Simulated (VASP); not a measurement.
Input of a VASP 6.6.1 run:

INCAR

```
PREC = Accurate ; ENCUT = 750
EDIFF = 1E-6 ; ISMEAR = 0
SIGMA = 0.05 ; LREAL = False
LASPH = True ; NELM = 120
ALGO = Normal ; ISIF = 2
LWAVE = False ; LCHARG = True
GGA = PE ; LELF = True
LVHAR = True ; NBANDS = 13
GGA_COMPAT = False
```

The input KPOINTS:

```
Automatic mesh
0
Gamma
  8 8 8
```

File POSCAR:

```
Li2O
1.0
    0.0000000000      2.3129114561      2.3129114561
    2.3129114561      0.0000000000      2.3129114561
    2.3129114561      2.3129114561      0.0000000000
Li O
2 1
Direct
    0.2269986871      0.2500000000      0.2500000000
    0.7269986871      0.7500000000      0.7500000000
    0.0199548861      0.0000000000      0.0000000000
```

Potentials or basis: VASP PAW PBE potentials, release 64 (Li_sv, O).

Launch:

```sh
$ cat potpaw_PBE.64/Li_sv/POTCAR potpaw_PBE.64/O/POTCAR > POTCAR
$ mpirun -np 1 vasp_std > vasp.out
```

(1) Predict the pressure.

(2) What does it give for the largest force?

(3) What does it give for the band gap on the k mesh?

Results:

(1) 0.7 GPa.

(2) 0.743 eV/Å.

(3) 4.93 eV (least direct gap 5.20 eV).

Caveat: the cell differs from its parent crystal (atoms displaced along a vibrational mode).

Run time: the PBE single point behind this (3 atoms in its input) needed 78 s on one MPI rank of Intel Xeon 8259CL. The host was shared with other jobs, which can slow a run.
